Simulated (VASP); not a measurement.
Wanted: the native input for a VASP 6.6.1 run.

| Item | Value |
| --- | --- |
| Task | single point |
| Functional | PBE |
| Potentials or basis | VASP PAW PBE potentials, release 64 (Ga_d, N) |
| Cutoff | 520 eV |
| k mesh | 6 × 6 × 6 |
| Occupations | gaussian, width 0.05 eV |
| Spin | no spin polarisation |
| Dipole correction | no |
| Further INCAR settings | ALGO = Normal; EDIFF = 1e-07; NBANDS = 46 |

The structure of GaN lies in POSCAR:

```
GaN
1.0
    4.5795978692     -0.1904183351      0.0175214937
    0.1904183351     -4.4295548980     -0.0492765961
   -0.0175214937     -0.0492765961     -4.5461621053
Ga N
4 4
Direct
    0.0078898629     -0.0054675832     -0.0042341338
    0.4927924024      0.5015362215     -0.0054634264
    0.4990815923      0.0015413343      0.4987874806
   -0.0003868525      0.5018557493      0.5082015814
    0.7537267336      0.7521503823      0.7509150373
    0.2472830764      0.2472802069      0.7558550250
    0.2432586964      0.7582666366      0.2500100832
    0.7563544884      0.2428370522      0.2459283527
```

This cell differs from its parent crystal: atoms moved at random and the cell strained at random.

The input as run:

INCAR

```
SYSTEM = GaN
PREC     = Accurate       ! precision mode
ENCUT    = 520            ! plane-wave cutoff, eV
EDIFF    = 1E-7           ! SCF threshold, eV
ISMEAR   = 0              ! smearing method
SIGMA    = 0.05           ! smearing width, eV
LREAL    = .False.        ! projectors in reciprocal space
LASPH    = .True.         ! aspherical terms in the spheres
NELM     = 80             ! most SCF steps
ALGO     = Normal         ! electronic algorithm
ISIF     = 2              ! what is computed and relaxed
LWAVE    = .False.        ! write WAVECAR
LCHARG   = .False.        ! write CHGCAR
GGA      = PE             ! functional
NBANDS   = 46             ! bands
```

KPOINTS

```
Automatic mesh
0
Gamma
  6 6 6
  0 0 0
```

Potentials or basis: VASP PAW PBE potentials, release 64 (Ga_d, N).

Command:

```console
$ cat potpaw_PBE.64/Ga_d/POTCAR potpaw_PBE.64/N/POTCAR > POTCAR
$ mpirun -np 1 vasp_std > vasp.out
```

Results of the run:

The pressure is 5.8 GPa and the largest force is 2.088 eV/Å. The band gap on the k mesh is 1.28 eV.

Caveat: the cell differs from its parent crystal (atoms moved at random and the cell strained at random); the cell stands under pressure; forces of over 1 eV/Å act on the atoms, so gaps and moduli don't describe the material at rest.

Wall time 15 min on 1 thread of Intel Xeon 8259CL (shared host), peak memory 0.44 GiB.
